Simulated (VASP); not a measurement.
# SiO2 (P4_2/mnm) in VASP: notebook

The runs below take SiO2 through relaxation of shape and atoms at fixed volume, with PBE.

Everything below comes from runs of VASP 6.6.1. Logs are shortened: lines on timing, memory, paths and dates and some standing lists are left out, and cuts for length are marked.

## 1. The cell of the first run

Symmetry: P4_2/mnm, No. 136, tetragonal system. Conventional cell: a = 4.140 Å, b = 4.140 Å, c = 2.648 Å, α = 90.00°, β = 90.00°, γ = 90.00°. Within 2.3 Å of Si (site symmetry mmm) lie 6 O at 1.75 to 1.79 Å. Within 2.3 Å of O (site symmetry m2m) lie 3 Si at 1.75 to 1.79 Å and 1 O at 2.28 Å.

## 2. Relaxation of shape and atoms at fixed volume, PBE (7.56 Å³/atom)

The input, INCAR:

```
PREC = Accurate
ENCUT = 600
EDIFF = 1E-7
ISMEAR = 0
SIGMA = 0.02
LREAL = F
LASPH = T
NELM = 120
ALGO = Normal
ISIF = 4
LWAVE = F
LCHARG = F
GGA = PE
IBRION = 2
NSW = 50
EDIFFG = -0.01
GGA_COMPAT = F
NELMIN = 4
```

The input, KPOINTS:

```
regular mesh
0
Gamma
  8 8 12
```

The input, POSCAR:

```
SiO2
1.0
    4.1399660676      0.0000000000      0.0000000000
    0.0000000000      4.1399660676      0.0000000000
    0.0000000000      0.0000000000      2.6477385218
Si O
2 4
Direct
    0.0000000000      0.0000000000      0.0000000000
    0.5000000000      0.5000000000      0.5000000000
    0.3056419987      0.3056419987      0.0000000000
    0.1943580013      0.8056419987      0.5000000000
    0.6943580013      0.6943580013      0.0000000000
    0.8056419987      0.1943580013      0.5000000000
```

Potentials or basis: VASP PAW PBE potentials, release 64 (Si, O).

On the command line:

```sh
cat potpaw_PBE.64/Si/POTCAR potpaw_PBE.64/O/POTCAR > POTCAR
mpirun -np 1 vasp_std > vasp.out
```

OUTCAR:

```text
PREC = Accurate
   ENCUT = 600
   EDIFF = 1E-7
   ISMEAR = 0
   LREAL = F
   LASPH = T
   NELM = 120
   ISIF = 4
   GGA = PE
   IBRION = 2
   NSW = 50
   EDIFFG = -0.01
   NELMIN = 4

 ion  position               nearest neighbor table
   1  0.000  0.000  0.000-   4 1.75   6 1.75   4 1.75   6 1.75   5 1.79   3 1.79
   2  0.500  0.500  0.500-   3 1.75   5 1.75   3 1.75   5 1.75   4 1.79   6 1.79
   3  0.306  0.306  0.000-   2 1.75   2 1.75   1 1.79
   4  0.194  0.806  0.500-   1 1.75   1 1.75   2 1.79
   5  0.694  0.694  0.000-   2 1.75   2 1.75   1 1.79
   6  0.806  0.194  0.500-   1 1.75   1 1.75   2 1.79

  LATTYP: Found a simple tetragonal cell.
 ALAT       =     4.1399660676
 C/A-ratio  =     0.6395556095

  Lattice vectors:

 A1 = (   4.1399660676,   0.0000000000,   0.0000000000)
 A2 = (   0.0000000000,   4.1399660676,   0.0000000000)
 A3 = (   0.0000000000,   0.0000000000,   2.6477385218)

Analysis of symmetry for initial positions (statically):
=====================================================================
 Subroutine PRICEL returns:
 Original cell was already a primitive cell.

 Routine SETGRP: Setting up the symmetry group for a
 simple tetragonal supercell.

 Subroutine GETGRP returns: Found 16 space group operations
 (whereof  8 operations were pure point group operations)
 out of a pool of 16 trial point group operations.

The static configuration has the point symmetry D_2h.
 The point group associated with its full space group is D_4h.

Analysis of symmetry for dynamics (positions and initial velocities):
=====================================================================
 Subroutine PRICEL returns:
 Original cell was already a primitive cell.

 Routine SETGRP: Setting up the symmetry group for a
 simple tetragonal supercell.

 Subroutine GETGRP returns: Found 16 space group operations
 (whereof  8 operations were pure point group operations)
 out of a pool of 16 trial point group operations.

The dynamic configuration has the point symmetry D_2h.
 The point group associated with its full space group is D_4h.

 Subroutine INISYM returns: Found 16 space group operations
 (whereof  8 operations are pure point group operations),
 and found     1 'primitive' translations

----------------------------------------------------------------------------------------

                                     Primitive cell

  volume of cell :      45.3804

  direct lattice vectors                    reciprocal lattice vectors
     4.139966068  0.000000000  0.000000000     0.241547874  0.000000000  0.000000000
     0.000000000  4.139966068  0.000000000     0.000000000  0.241547874  0.000000000
     0.000000000  0.000000000  2.647738522     0.000000000  0.000000000  0.377680799

  length of vectors
     4.139966068  4.139966068  2.647738522     0.241547874  0.241547874  0.377680799

  position of ions in fractional coordinates (direct lattice)
     0.000000000  0.000000000  0.000000000
     0.500000000  0.500000000  0.500000000
     0.305641999  0.305641999  0.000000000
     0.194358001  0.805641999  0.500000000
     0.694358001  0.694358001  0.000000000
     0.805641999  0.194358001  0.500000000

  ion indices of the primitive-cell ions
   primitive index   ion index
                 1           1
                 2           2
                 3           3
                 4           4
                 5           5
                 6           6

----------------------------------------------------------------------------------------

 KPOINTS: regular mesh

Automatic generation of k-mesh.
 Grid dimensions read from file:
 generate k-points for:    8    8   12

 Generating k-lattice:

  Cartesian coordinates                     Fractional coordinates (reciprocal lattice)
     0.030193484  0.000000000  0.000000000     0.125000000  0.000000000  0.000000000
     0.000000000  0.030193484  0.000000000     0.000000000  0.125000000  0.000000000
     0.000000000  0.000000000  0.031473400     0.000000000  0.000000000  0.083333333

  Length of vectors
     0.030193484  0.030193484  0.031473400

  Shift w.r.t. Gamma in fractional coordinates (k-lattice)
     0.000000000  0.000000000  0.000000000

 Subroutine IBZKPT returns following result:
 ===========================================

 Found    105 irreducible k-points:

 Following reciprocal coordinates:
            Coordinates               Weight
  0.000000  0.000000  0.000000      1.000000
  0.125000  0.000000  0.000000      4.000000
  0.250000  0.000000  0.000000      4.000000
  0.375000  0.000000  0.000000      4.000000
  0.500000  0.000000  0.000000      2.000000
  0.125000  0.125000  0.000000      4.000000
[... 16 lines left out ...]
  0.375000  0.125000  0.083333     16.000000
  0.500000  0.125000  0.083333      8.000000
 [... further k-points ...]
   k-points           NKPTS =    105   k-points in BZ     NKDIM =    105   number of bands    NBANDS=     20
   number of dos      NEDOS =    301   number of ions     NIONS =      6
   total plane-waves  NPLWV =  31104
   dimension x,y,z NGX =    36 NGY =   36 NGZ =   24
   dimension x,y,z NGXF=    72 NGYF=   72 NGZF=   48
   ions per type =               2   4
   NGX,Y,Z   is equivalent  to a cutoff of  14.46, 14.46, 15.07 a.u.
   NGXF,Y,Z  is equivalent  to a cutoff of  28.91, 28.91, 30.14 a.u.
 SYSTEM =  unknown system
   PREC   = accura    normal or accurate (medium, high low for compatibility)
   ISTART =      0    job   : 0-new  1-cont  2-samecut
   ICHARG =      2    charge: 1-file 2-atom 10-const
   ISPIN  =      1    spin polarized calculation?
   LNONCOLLINEAR =      F non collinear calculations
   LSORBIT =      F    spin-orbit coupling
   LASPH  =      T    aspherical Exc in radial PAW
   ENCUT  =  600.0 eV  44.10 Ry    6.64 a.u.   8.27  8.27  5.29*2*pi/ulx,y,z
   NELM   =    120;   NELMIN=  4; NELMDL= -5     # of ELM steps
   EDIFF  = 0.1E-06   stopping-criterion for ELM
   LREAL  =      F    real-space projection
   EDIFFG = -.1E-01   stopping-criterion for IOM
   NSW    =     50    number of steps for IOM
   IBRION =      2    ionic relax: 0-MD 1-quasi-New 2-CG
   NFREE  =      1    steps in history (QN), initial steepest desc. (CG)
   ISIF   =      4    stress and relaxation
   ISYM   =      2    0-nonsym 1-usesym 2-fastsym
   POTIM  = 0.5000    time-step for ionic-motion
   TEBEG  =    0.0;   TEEND  =   0.0 temperature during run
   PSTRESS=    0.0 pullay stress
   NELECT =      32.0000    total number of electrons
   NUPDOWN=      -1.0000    fix difference up-down
   EMIN   =  10.00;   EMAX   =-10.00  energy-range for DOS
   EFERMI =   0.00;   METHOD = LEGACY
   ISMEAR =     0;   SIGMA  =   0.02  broadening in eV -4-tet -1-fermi 0-gaus
   EFERMI_NEDOS =   21; number of points for ismear=-14 and -15
   IALGO  =     38    algorithm
   IMIX   =      4    mixing-type and parameters
     AMIX     =   0.40;   BMIX     =  1.00
     AMIX_MAG =   1.60;   BMIX_MAG =  1.00
  volume/ion in A,a.u.               =       7.56        51.04
  Fermi-wavevector in a.u.,A,eV,Ry     =   1.457142  2.753599 28.888753  2.123263
  Thomas-Fermi vector in A             =   2.573978
   LORBIT       =      0    0 simple, 1 ext, 2 COOP (PROOUT), +10 PAW based schemes
   GGA     = PE    functional components
   LHFCALC =     F    Hartree Fock is set to
   AEXX    =    0.0000 exact exchange contribution
   IVDW    =     0    specifies the selected vdW correction
   LEPSILON=     F    determine dielectric tensor
   LRPA    =     F    only Hartree local field effects (RPA)
 conjugate gradient relaxation of ions
 non-spin polarized calculation
 Gauss-broadening in eV      SIGMA  =   0.02
  energy-cutoff  :      600.00
  volume of cell :       45.38
 maximum number of plane-waves:      1543
 NGX is ok and might be reduce to    36

--------------------------------------- Ionic step        1  -------------------------------------------

 number of electron      32.0000000 magnetization

 Free energy of the ion-electron system (eV)
  ---------------------------------------------------
  ext. energy  EPLUGINS =         0.00000000
  ---------------------------------------------------
  free energy    TOTEN  =       -46.15962639 eV

  energy without entropy =      -46.15962639  energy(sigma->0) =      -46.15962639

------------------------ aborting loop because EDIFF is reached ----------------------------------------

  FORCE on cell =-STRESS in cart. coord.  units (eV):
  Direction    XX          YY          ZZ          XY          YZ          ZX
  --------------------------------------------------------------------------------------
  -------------------------------------------------------------------------------------
  Total        5.2844675      5.2844675      6.1117333      0.0000000      0.0000000      0.0000000
  in kB      186.5705789    186.5705789    215.7775797      0.0000000      0.0000000      0.0000000
  external PRESSURE =     196.3062458 kB  Pullay stress =       0.0000000 kB
[... 145 lines left out ...]
  energy  without entropy=      -46.1647142168  energy(sigma->0) =      -46.16471422

--------------------------------------- Ionic step        5  -------------------------------------------

 number of electron      31.9999996 magnetization

 Free energy of the ion-electron system (eV)
  ---------------------------------------------------
  ext. energy  EPLUGINS =         0.00000000
  ---------------------------------------------------
  free energy    TOTEN  =       -46.16474186 eV

  energy without entropy =      -46.16474186  energy(sigma->0) =      -46.16474186

 E-fermi :   8.7309     XC(G=0): -12.4130

 val. band max:        8.6339190412   @ k =   0.0000   0.0000   0.0000
 cond. band min:      14.6164559441   @ k =   0.0000   0.0000   0.0000
 fundamental gap:      5.9825369029
 Fermi energy:         8.7309326965

 k-point     1 :       0.0000    0.0000    0.0000
  band No.  band energies     occupation
      1     -14.2184      2.00000
      2     -10.4631      2.00000
      3     -10.4631      2.00000
      4     -10.1055      2.00000
      5      -2.5208      2.00000
      6       2.0427      2.00000
[... 12 lines left out ...]
     19      17.1920      0.00000
[... 513 lines left out ...]
      4      -9.9969      2.00000
      5      -0.6595      2.00000
      6      -0.6595      2.00000
[... 12 lines left out ...]
     19      18.3313      0.00000
     20      18.3313      0.00000

 [... further k-points ...]

------------------------ aborting loop because EDIFF is reached ----------------------------------------

  FORCE on cell =-STRESS in cart. coord.  units (eV):
  Direction    XX          YY          ZZ          XY          YZ          ZX
  --------------------------------------------------------------------------------------
  -------------------------------------------------------------------------------------
  Total        5.2867899      5.2867899      5.2880738      0.0000000      0.0000000      0.0000000
  in kB      186.6525720    186.6525720    186.6979015      0.0000000      0.0000000      0.0000000
  external PRESSURE =     186.6676818 kB  Pullay stress =       0.0000000 kB
[... 21 lines left out ...]
  FREE ENERGIE OF THE ION-ELECTRON SYSTEM (eV)
  ---------------------------------------------------
  free  energy   TOTEN  =       -46.1647418560 eV

  energy  without entropy=      -46.1647418560  energy(sigma->0) =      -46.16474186

 reached required accuracy - stopping structural energy minimisation
```

Wall time 6.6 min (1 thread of Oxide Virtual Turin-like, shared host); peak memory 0.2 GiB.

Results:

```
Free energy               : -46.1647 eV
Energy gained by relaxing : 0.9 meV/atom
Ionic steps               : 5
Pressure after relaxing   : 18.7 GPa
Band gap on the k mesh    : 5.98 eV
```

The path:
```tsv
step	energy change (eV)	largest force (eV/Å)	pressure (GPa)	volume (Å³)
1	0.0000	0.2270	19.63	45.38
2	-0.0040	0.1381	18.36	45.38
3	-0.0048	0.0329	18.70	45.38
4	-0.0051	0.0108	18.66	45.38
5	-0.0051	0.0003	18.67	45.38
```

Final structure:
```
CELL_PARAMETERS angstrom
4.13038 0.00000 0.00000
0.00000 4.13038 0.00000
0.00000 0.00000 2.66004
ATOMIC_POSITIONS crystal
Si 0.00000 0.00000 0.00000
Si 0.50000 0.50000 0.50000
O 0.30443 0.30443 0.00000
O 0.19557 0.80443 0.50000
O 0.69557 0.69557 0.00000
O 0.80443 0.19557 0.50000
```

A k mesh can miss the band edges.

(Part 1 of 2 ends here.)
